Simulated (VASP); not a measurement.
# SnTe (F-43m) in VASP: further runs

SnTe is run at these levels: r2SCAN; tasks: single point.

Program: VASP 6.6.1. These are calculated values, not measurements. Logs are shortened: lines on timing, memory, paths and dates and some standing lists are left out, and cuts for length are marked.

### 1 The cell of the first run

It takes space group F-43m (No. 216, cubic). The conventional cell has a = 7.168 Å, b = 7.168 Å, c = 7.168 Å, α = 90.00°, β = 90.00°, γ = 90.00°. Sn (site symmetry -43m) has 4 Te at 3.10 Å within 4.1 Å. Within 4.1 Å of Te (site symmetry -43m) lie 4 Sn at 3.10 Å.

### 2 Single point, r2SCAN

POSCAR

```
SnTe
1.0
    0.0000000000      3.5839840137      3.5839840137
    3.5839840137      0.0000000000      3.5839840137
    3.5839840137      3.5839840137      0.0000000000
Sn Te
1 1
Direct
    0.0000000000      0.0000000000      0.0000000000
    0.2500000000      0.2500000000      0.2500000000
```

INCAR.step1

```
PREC = Accurate
ENCUT = 550
ISMEAR = -1
SIGMA = 0.001
LREAL = False
LASPH = True
NELM = 120
NBANDS = 17
GGA = PE
ALGO = Normal
EDIFF = 1E-5
LWAVE = True
LCHARG = False
GGA_COMPAT = False
```

INCAR.step2

```
PREC = Accurate
ENCUT = 550
EDIFF = 1E-6
ISMEAR = -1
SIGMA = 0.001
LREAL = False
LASPH = True
NELM = 120
ALGO = Normal
ISIF = 2
LWAVE = False
LCHARG = False
METAGGA = R2SCAN
LMIXTAU = True
NBANDS = 17
ISTART = 1
GGA_COMPAT = False
```

KPOINTS

```
Automatic mesh
0
Gamma
  4 4 4
```

Potentials or basis: VASP PAW PBE potentials, release 64 (Sn_d, Te).

Started as:

```console
$ cat potpaw_PBE.64/Sn_d/POTCAR potpaw_PBE.64/Te/POTCAR > POTCAR
$ cp INCAR.step1 INCAR
$ mpirun -np 1 vasp_std > vasp.out
$ cp INCAR.step2 INCAR
$ mpirun -np 1 vasp_std > vasp.out
```

OUTCAR:

```text
PREC = Accurate
   ENCUT = 550
   EDIFF = 1E-6
   ISMEAR = -1
   LREAL = False
   LASPH = True
   NELM = 120
   ISIF = 2
   METAGGA = R2SCAN
   ISTART = 1

 ion  position               nearest neighbor table
   1  0.000  0.000  0.000-   2 3.10   2 3.10   2 3.10   2 3.10
   2  0.250  0.250  0.250-   1 3.10   1 3.10   1 3.10   1 3.10

  LATTYP: Found a face centered cubic cell.
 ALAT       =     7.1679680274

  Lattice vectors:

 A1 = (   0.0000000000,   3.5839840137,   3.5839840137)
 A2 = (   3.5839840137,   0.0000000000,   3.5839840137)
 A3 = (   3.5839840137,   3.5839840137,   0.0000000000)

Analysis of symmetry for initial positions (statically):
=====================================================================
 Subroutine PRICEL returns:
 Original cell was already a primitive cell.

 Routine SETGRP: Setting up the symmetry group for a
 face centered cubic supercell.

 Subroutine GETGRP returns: Found 24 space group operations
 (whereof 24 operations were pure point group operations)
 out of a pool of 48 trial point group operations.

The static configuration has the point symmetry T_d .

Analysis of symmetry for dynamics (positions and initial velocities):
=====================================================================
 Subroutine PRICEL returns:
 Original cell was already a primitive cell.

 Routine SETGRP: Setting up the symmetry group for a
 face centered cubic supercell.

 Subroutine GETGRP returns: Found 24 space group operations
 (whereof 24 operations were pure point group operations)
 out of a pool of 48 trial point group operations.

The dynamic configuration has the point symmetry T_d .

 Subroutine INISYM returns: Found 24 space group operations
 (whereof 24 operations are pure point group operations),
 and found     1 'primitive' translations

----------------------------------------------------------------------------------------

                                     Primitive cell

  volume of cell :      92.0721

  direct lattice vectors                    reciprocal lattice vectors
     0.000000000  3.583984014  3.583984014    -0.139509551  0.139509551  0.139509551
     3.583984014  0.000000000  3.583984014     0.139509551 -0.139509551  0.139509551
     3.583984014  3.583984014  0.000000000     0.139509551  0.139509551 -0.139509551

  length of vectors
     5.068518800  5.068518800  5.068518800     0.241637630  0.241637630  0.241637630

  position of ions in fractional coordinates (direct lattice)
     0.000000000  0.000000000  0.000000000
     0.250000000  0.250000000  0.250000000

  ion indices of the primitive-cell ions
   primitive index   ion index
                 1           1
                 2           2

----------------------------------------------------------------------------------------

 KPOINTS: Automatic mesh

Automatic generation of k-mesh.
 Grid dimensions read from file:
 generate k-points for:    4    4    4

 Generating k-lattice:

  Cartesian coordinates                     Fractional coordinates (reciprocal lattice)
    -0.034877388  0.034877388  0.034877388     0.250000000  0.000000000  0.000000000
     0.034877388 -0.034877388  0.034877388     0.000000000  0.250000000  0.000000000
     0.034877388  0.034877388 -0.034877388     0.000000000  0.000000000  0.250000000

  Length of vectors
     0.060409408  0.060409408  0.060409408

  Shift w.r.t. Gamma in fractional coordinates (k-lattice)
     0.000000000  0.000000000  0.000000000

 Subroutine IBZKPT returns following result:
 ===========================================

 Found      8 irreducible k-points:

 Following reciprocal coordinates:
            Coordinates               Weight
  0.000000  0.000000  0.000000      1.000000
  0.250000  0.000000  0.000000      8.000000
  0.500000  0.000000  0.000000      4.000000
  0.250000  0.250000  0.000000      6.000000
  0.500000  0.250000  0.000000     24.000000
 -0.250000  0.250000  0.000000     12.000000
  0.500000  0.500000  0.000000      3.000000
 -0.250000  0.500000  0.250000      6.000000
   k-points           NKPTS =      8   k-points in BZ     NKDIM =      8   number of bands    NBANDS=     17
   number of dos      NEDOS =    301   number of ions     NIONS =      2
   total plane-waves  NPLWV =  64000
   dimension x,y,z NGX =    40 NGY =   40 NGZ =   40
   dimension x,y,z NGXF=    80 NGYF=   80 NGZF=   80
   ions per type =               1   1
   NGX,Y,Z   is equivalent  to a cutoff of  13.12, 13.12, 13.12 a.u.
   NGXF,Y,Z  is equivalent  to a cutoff of  26.24, 26.24, 26.24 a.u.
 SYSTEM =  unknown system
   PREC   = accura    normal or accurate (medium, high low for compatibility)
   ISTART =      1    job   : 0-new  1-cont  2-samecut
   ICHARG =      0    charge: 1-file 2-atom 10-const
   ISPIN  =      1    spin polarized calculation?
   LNONCOLLINEAR =      F non collinear calculations
   LSORBIT =      F    spin-orbit coupling
   LASPH  =      T    aspherical Exc in radial PAW
   ENCUT  =  550.0 eV  40.42 Ry    6.36 a.u.   9.69  9.69  9.69*2*pi/ulx,y,z
   NELM   =    120;   NELMIN=  2; NELMDL=  0     # of ELM steps
   EDIFF  = 0.1E-05   stopping-criterion for ELM
   LREAL  =      F    real-space projection
   EDIFFG = 0.1E-04   stopping-criterion for IOM
   NSW    =      0    number of steps for IOM
   IBRION =     -1    ionic relax: 0-MD 1-quasi-New 2-CG
   NFREE  =      0    steps in history (QN), initial steepest desc. (CG)
   ISIF   =      2    stress and relaxation
   ISYM   =      2    0-nonsym 1-usesym 2-fastsym
   POTIM  = 0.5000    time-step for ionic-motion
   TEBEG  =    0.0;   TEEND  =   0.0 temperature during run
   PSTRESS=    0.0 pullay stress
   NELECT =      20.0000    total number of electrons
   NUPDOWN=      -1.0000    fix difference up-down
   EMIN   =  10.00;   EMAX   =-10.00  energy-range for DOS
   EFERMI =   0.00;   METHOD = LEGACY
   ISMEAR =    -1;   SIGMA  =   0.00  broadening in eV -4-tet -1-fermi 0-gaus
   EFERMI_NEDOS =   21; number of points for ismear=-14 and -15
   IALGO  =     38    algorithm
   IMIX   =      4    mixing-type and parameters
     AMIX     =   0.40;   BMIX     =  1.00
     AMIX_MAG =   1.60;   BMIX_MAG =  1.00
  volume/ion in A,a.u.               =      46.04       310.67
  Fermi-wavevector in a.u.,A,eV,Ry     =   0.984107  1.859692 13.176774  0.968466
  Thomas-Fermi vector in A             =   2.115314
   LORBIT       =      0    0 simple, 1 ext, 2 COOP (PROOUT), +10 PAW based schemes
   METAGGA = R2SCAN    functional components
   LHFCALC =     F    Hartree Fock is set to
   AEXX    =    0.0000 exact exchange contribution
   IVDW    =     0    specifies the selected vdW correction
   LEPSILON=     F    determine dielectric tensor
   LRPA    =     F    only Hartree local field effects (RPA)
 non-spin polarized calculation
  energy-cutoff  :      550.00
  volume of cell :       92.07
 maximum number of plane-waves:      2733
 NGX is ok and might be reduce to    40

 number of electron      20.0000005 magnetization

 Free energy of the ion-electron system (eV)
  ---------------------------------------------------
  ext. energy  EPLUGINS =         0.00000000
  ---------------------------------------------------
  free energy    TOTEN  =       -50.07927529 eV

  energy without entropy =      -50.07927529  energy(sigma->0) =      -50.07927529

 E-fermi :   3.4003     XC(G=0):  -8.0520

 val. band max:        3.3367018784   @ k =  -0.2500   0.5000   0.2500
 cond. band min:       3.4217469268   @ k =   0.5000   0.5000   0.0000
 fundamental gap:      0.0850450484
 Fermi energy:         3.4002594184

 k-point     1 :       0.0000    0.0000    0.0000
  band No.  band energies     occupation
      1     -19.2678      2.00000
      2     -19.2678      2.00000
      3     -19.2678      2.00000
      4     -19.2530      2.00000
      5     -19.2530      2.00000
      6      -8.9051      2.00000
[... 9 lines left out ...]
     16      10.0687      0.00000
     17      11.2264      0.00000

 k-point     2 :       0.2500    0.0000    0.0000
  band No.  band energies     occupation
      1     -19.2686      2.00000
      2     -19.2668      2.00000
      3     -19.2668      2.00000
      4     -19.2529      2.00000
      5     -19.2529      2.00000
      6      -8.6333      2.00000
[... 9 lines left out ...]
     16       9.4343      0.00000
     17      10.6890      0.00000

 k-point     3 :       0.5000    0.0000    0.0000
  band No.  band energies     occupation
      1     -19.2695      2.00000
      2     -19.2660      2.00000
      3     -19.2660      2.00000
      4     -19.2528      2.00000
      5     -19.2528      2.00000
      6      -8.2906      2.00000
[... 9 lines left out ...]
     16      10.5638      0.00000
     17      10.5638      0.00000

 k-point     4 :       0.2500    0.2500    0.0000
  band No.  band energies     occupation
      1     -19.2700      2.00000
      2     -19.2659      2.00000
      3     -19.2659      2.00000
      4     -19.2534      2.00000
      5     -19.2525      2.00000
      6      -8.5357      2.00000
[... 9 lines left out ...]
     16      10.7092      0.00000
     17      12.5618      0.00000

 k-point     5 :       0.5000    0.2500    0.0000
  band No.  band energies     occupation
      1     -19.2706      2.00000
      2     -19.2653      2.00000
      3     -19.2651      2.00000
      4     -19.2534      2.00000
      5     -19.2524      2.00000
      6      -8.1733      2.00000
[... 9 lines left out ...]
     16      10.8199      0.00000
     17      11.7140      0.00000

 k-point     6 :      -0.2500    0.2500    0.0000
  band No.  band energies     occupation
      1     -19.2697      2.00000
      2     -19.2659      2.00000
      3     -19.2658      2.00000
      4     -19.2529      2.00000
      5     -19.2529      2.00000
      6      -8.3018      2.00000
[... 9 lines left out ...]
     16      10.4691      0.00000
     17      11.8333      0.00000

 k-point     7 :       0.5000    0.5000    0.0000
  band No.  band energies     occupation
      1     -19.2722      2.00000
      2     -19.2642      2.00000
      3     -19.2642      2.00000
      4     -19.2539      2.00000
      5     -19.2520      2.00000
      6      -8.0363      2.00000
[... 9 lines left out ...]
     16      11.8544      0.00000
     17      11.8544      0.00000

 k-point     8 :      -0.2500    0.5000    0.2500
  band No.  band energies     occupation
      1     -19.2709      2.00000
      2     -19.2655      2.00000
      3     -19.2642      2.00000
      4     -19.2534      2.00000
      5     -19.2525      2.00000
      6      -8.0326      2.00000
[... 9 lines left out ...]
     16      11.5702      0.00000
     17      11.6498      0.00000

------------------------ aborting loop because EDIFF is reached ----------------------------------------

  FORCE on cell =-STRESS in cart. coord.  units (eV):
  Direction    XX          YY          ZZ          XY          YZ          ZX
  --------------------------------------------------------------------------------------
  -------------------------------------------------------------------------------------
  Total       -0.0721904     -0.0721904     -0.0721904      0.0000000      0.0000000      0.0000000
  in kB       -1.2562090     -1.2562090     -1.2562090      0.0000000      0.0000000      0.0000000
  external PRESSURE =      -1.2562090 kB  Pullay stress =       0.0000000 kB

 VOLUME and BASIS-vectors are now :
 -----------------------------------------------------------------------------
  energy-cutoff  :      550.00
  volume of cell :       92.07
      direct lattice vectors                 reciprocal lattice vectors
     0.000000000  3.583984014  3.583984014    -0.139509551  0.139509551  0.139509551
     3.583984014  0.000000000  3.583984014     0.139509551 -0.139509551  0.139509551
     3.583984014  3.583984014  0.000000000     0.139509551  0.139509551 -0.139509551

 POSITION                                       TOTAL-FORCE (eV/Angst)
 -----------------------------------------------------------------------------------
      0.00000      0.00000      0.00000        -0.000000     -0.000000     -0.000000
      1.79199      1.79199      1.79199         0.000000      0.000000      0.000000
 -----------------------------------------------------------------------------------
    total drift:                               -0.000000     -0.000000     -0.000000

  FREE ENERGIE OF THE ION-ELECTRON SYSTEM (eV)
  ---------------------------------------------------
  free  energy   TOTEN  =       -50.0792752859 eV

  energy  without entropy=      -50.0792752859  energy(sigma->0) =      -50.07927529
```

It took 94 s on 1 thread of Intel Xeon 8481C, shared host; peak memory 0.26 GiB.

What came out:

```
Free energy            : -50.0793 eV
Pressure               : -0.1 GPa
Band gap on the k mesh : 0.09 eV (least direct gap 0.87 eV)
```

Caveat: the structure was generated, so it needn't be the stable form of SnTe; semilocal functionals underestimate gaps, and a narrow one can read as zero; the PAW data sets were made with another functional, which shifts forces and pressure a little; spin-orbit coupling is left out, which moves the levels of the heavy elements.

### 3 Single point, r2SCAN

POSCAR is that of step 2.

INCAR.step1

```
SYSTEM = SnTe
  ALGO = Normal
  EDIFF = 1E-5
  ENCUT = 550
  GGA = PE
  GGA_COMPAT = .False.
  ISMEAR = 0
  LASPH = .True.
  LCHARG = .False.
  LREAL = .False.
  LWAVE = .True.
  NBANDS = 17
  NELM = 120
  PREC = Accurate
  SIGMA = 0.2
```

INCAR.step2

```
SYSTEM = SnTe
  ALGO = Normal
  EDIFF = 1E-6
  ENCUT = 550
  GGA_COMPAT = .False.
  ISIF = 2
  ISMEAR = 0
  ISTART = 1
  LASPH = .True.
  LCHARG = .False.
  LMIXTAU = .True.
  LREAL = .False.
  LWAVE = .False.
  METAGGA = R2SCAN
  NBANDS = 17
  NELM = 120
  PREC = Accurate
  SIGMA = 0.2
```

KPOINTS

```
k-points
0
Gamma
  4 4 4
  0 0 0
```

Potentials or basis: VASP PAW PBE potentials, release 64 (Sn_d, Te).

Started as:

```console
$ cat potpaw_PBE.64/Sn_d/POTCAR potpaw_PBE.64/Te/POTCAR > POTCAR
$ cp INCAR.step1 INCAR
$ mpirun -np 1 vasp_std > vasp.out
$ cp INCAR.step2 INCAR
$ mpirun -np 1 vasp_std > vasp.out
```

It took 48 s on 1 thread of Intel Xeon 8481C, shared host; peak memory 0.26 GiB.

The run converged. Its results:

```yaml
Free_energy: -50.0890 eV
Pressure: -0.4 GPa
Band_gap_on_the_k_mesh: 0.10 eV (least direct gap 0.88 eV)
```

Levels at points of the mesh, in eV from the valence-band top:
| k point | band 8 | band 9 | band 10 | band 11 | band 12 | band 13 |
| --- | --- | --- | --- | --- | --- | --- |
| (0.00, 0.00, 0.00) | -2.25 | -2.25 | -2.25 | 1.02 | 1.02 | 1.02 |
| (0.50, 0.00, 0.00) | -2.81 | -2.81 | -2.17 | 1.87 | 1.87 | 3.65 |
| (0.50, 0.50, 0.00) | -3.51 | -3.51 | -0.78 | 0.10 | 4.16 | 4.16 |

Caveat: the structure was generated, so it needn't be the stable form of SnTe; semilocal functionals underestimate gaps, and a narrow one can read as zero; the PAW data sets were made with another functional, which shifts forces and pressure a little; spin-orbit coupling is left out, which moves the levels of the heavy elements. A k mesh can miss the band edges.
